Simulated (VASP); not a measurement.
Write the native input for VASP 6.6.1 that does the following.

- Task: single point
- Functional: PBE
- Potentials or basis: VASP PAW PBE potentials, release 64 (Ir, O)
- Cutoff: 520 eV
- k mesh: 10 × 7 × 1
- Occupations: gaussian, width 0.1 eV
- Spin: no spin polarisation
- Dipole correction: yes
- Further INCAR settings: ALGO = Normal; EDIFF = 1e-06; NBANDS = 29

The structure of Ir4O lies in POSCAR:

```
Ir4O
1.0
    2.7367600872      0.0000000000      0.0000000000
    0.0000000000      3.8703632323      0.0000000000
    0.0000000000      0.0000000000     19.4599433740
Ir O
4 1
Direct
    0.5000000000      0.5000000000      0.2055504440
    0.0000000000      0.0000000000      0.2758682253
    0.5000000000      0.5000000000      0.3454282602
    0.0000000000      0.0000000000      0.4090424736
    0.3333333333      0.1250000000      0.4839390340
```

These files were run (other wordings do the same):

INCAR

```
SYSTEM = Ir4O
PREC = Accurate ; ENCUT = 520
EDIFF = 1E-6 ; ISMEAR = 0
SIGMA = 0.1 ; LREAL = .False.
LASPH = .True. ; NELM = 60
ALGO = Normal ; ISIF = 2
LWAVE = .False. ; LCHARG = .False.
LDIPOL = .True. ; IDIPOL = 3
DIPOL = 0.5 0.5 0.344 ; GGA = PE
NBANDS = 29
```

KPOINTS

```
regular mesh
0
Gamma
  10 7 1
  0 0 0
```

Potentials or basis: VASP PAW PBE potentials, release 64 (Ir, O).

Command:

```sh
$ cat potpaw_PBE.64/Ir/POTCAR potpaw_PBE.64/O/POTCAR > POTCAR
$ mpirun -np 1 vasp_std > vasp.out
```

Results of the run:

```
Largest force          : 1.554 eV/Å
Band gap on the k mesh : zero (bands 21 and 22 overlap by 0.90 eV)
```

Caveat: spin-orbit coupling is left out, which moves the levels of the heavy elements.

Wall time 3.5 min on 1 thread of AMD EPYC 9R45 96-Core Processor (Zen 5), on a shared host, peak memory 0.36 GiB.
